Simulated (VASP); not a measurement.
Set up this calculation in VASP 6.6.1, as the native input.

* Task: single point
* Functional: RPBE
* Potentials or basis: VASP PAW PBE potentials, release 64 (Fe)
* Cutoff: 520 eV
* k mesh: 11 × 11 × 14
* Occupations: fermi-dirac, width 0.1 eV
* Spin: no spin polarisation
* Dipole correction: no
* Further INCAR settings: ALGO = Normal; EDIFF = 1e-06; NBANDS = 19

The structure of Fe lies in POSCAR:

```
Fe
1.0
    3.8865201974      0.0000000000      0.0000000000
   -1.9432600987      3.3658252233      0.0000000000
    0.0000000000      0.0000000000      2.4429500160
Fe
3
Direct
    0.0000000000      0.0000000000      0.0000000000
    0.3333333333      0.6666666667      0.5000000000
    0.6666666667      0.3333333333      0.5000000000
```

These files were run (other wordings do the same):

INCAR

```
PREC     = Accurate       # precision mode
ENCUT    = 520            # plane-wave cutoff, eV
EDIFF    = 1E-6           # SCF threshold, eV
ISMEAR   = -1             # smearing method
SIGMA    = 0.1            # smearing width, eV
LREAL    = False          # projectors in reciprocal space
LASPH    = True           # aspherical terms in the spheres
NELM     = 80             # most SCF steps
ALGO     = Normal         # electronic algorithm
ISIF     = 2              # what is computed and relaxed
LWAVE    = False          # write WAVECAR
LCHARG   = False          # write CHGCAR
GGA      = RP             # functional
NBANDS   = 19             # bands
```

KPOINTS

```
Automatic mesh
0
Gamma
  11 11 14
```

Potentials or basis: VASP PAW PBE potentials, release 64 (Fe).

Run with:

```bash
$ cat potpaw_PBE.64/Fe/POTCAR > POTCAR
$ mpirun -np 1 vasp_std > vasp.out
```

It gave:

```yaml
Pressure: -0.5 GPa
Band_gap_on_the_k_mesh: zero (band 12 reaches 7.35 eV, above the bottom of band 13 at 5.92 eV)
```

Caveat: the PAW data sets were made with another functional, which shifts forces and pressure a little; the run has no spin polarisation.

Wall time 2.1 min on 1 thread of AMD EPYC 7R43 64-Core Processor (Zen 3), on a shared host, peak memory 0.15 GiB.
